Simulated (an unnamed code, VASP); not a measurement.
**One calculation of AlRu, two programs**

The input INCAR:

```
SYSTEM = AlRu
  PREC = Accurate
  ENCUT = 500
  EDIFF = 1E-7
  ISMEAR = 0
  SIGMA = 0.1
  LREAL = .False.
  LASPH = .True.
  NELM = 120
  ALGO = Normal
  ISIF = 3
  LWAVE = .False.
  LCHARG = .False.
  GGA = PE
  IBRION = 2
  NSW = 90
  EDIFFG = -0.04
  GGA_COMPAT = .False.
  NELMIN = 4
```

The input KPOINTS:

```
regular mesh
0
Gamma
  6 6 6
  0 0 0
```

POSCAR

```
AlRu
1.0
    2.9824955500      0.0000000000      0.0000000000
    0.0000000000      2.9824955500      0.0000000000
    0.0000000000      0.0000000000      2.9824955500
Al Ru
1 1
Direct
    0.0000000000      0.0000000000      0.0000000000
    0.5000000000      0.5000000000      0.5000000000
```

Input for the unnamed code:

```yaml
crystal:
  lattice:
    - [2.98249555, 0.0, 0.0]
    - [0.0, 2.98249555, 0.0]
    - [0.0, 0.0, 2.98249555]
  atoms:
    - { symbol: Al, position: [0.0, 0.0, 0.0] }
    - { symbol: Ru, position: [0.5, 0.5, 0.5] }
basis:
  ecutwfc: 420
kpoints:
  mp_grid: { grid: [6, 6, 6] }
hamiltonian:
  xc: pbe
scf:
  occupations: { method: gaussian, width: 0.1 }
  lower_state_search: "off"
output:
  forces: true
  stress: true
  eigenvalues: true
relax:
  adjacent_minimum: "off"
  f_tol: 0.04
  max_steps: 70
  cell: { stress_tol: 0.4 }
```

Alike in both runs: task relaxation of cell and atoms; functional PBE; k mesh 6 × 6 × 6; occupations gaussian, width 0.1 eV; no spin polarisation.

|  | VASP | unnamed code |
| --- | --- | --- |
| version | VASP 6.6.1 | unnamed code |
| potentials or method | VASP PAW PBE potentials, release 64 (Al, Ru_pv) | scalar-relativistic, plane waves, PAW |
| plane-wave cutoff (eV) | 500 | 420 |
| valence electrons in the cell | 17 | 19 |

```tsv
	VASP	unnamed code	unnamed code less VASP
gap on the k mesh at the Fermi level, each at its own relaxed structure (eV)	none	none	-
relaxed volume (Å³/atom)	13.55	13.55	+0.002
relaxed length of the cell vector where the two differ most in proportion (Å)	3.004	3.004	+0.0001
```

A gap of «none» marks a metal or a gap that the smearing closes. VASP's potentials hold 17 valence electrons a cell and the unnamed code's 19, so a difference there can come from the potentials and not from the codes.

Time and hardware:

- unnamed code: 3.6 s of wall time on 1 thread of an Intel Xeon Platinum 8488C (Sapphire Rapids), started by `dft run input.yaml --threads 1 --pin off --max-ram 2048MiB --backend cpu --events-out ev --progress --plain --runs-dir out`.

Each time is that of a single run on a shared host, so it is rough. The unnamed code's time covers its whole relaxation, of 4 steps. The unnamed code was a development build.
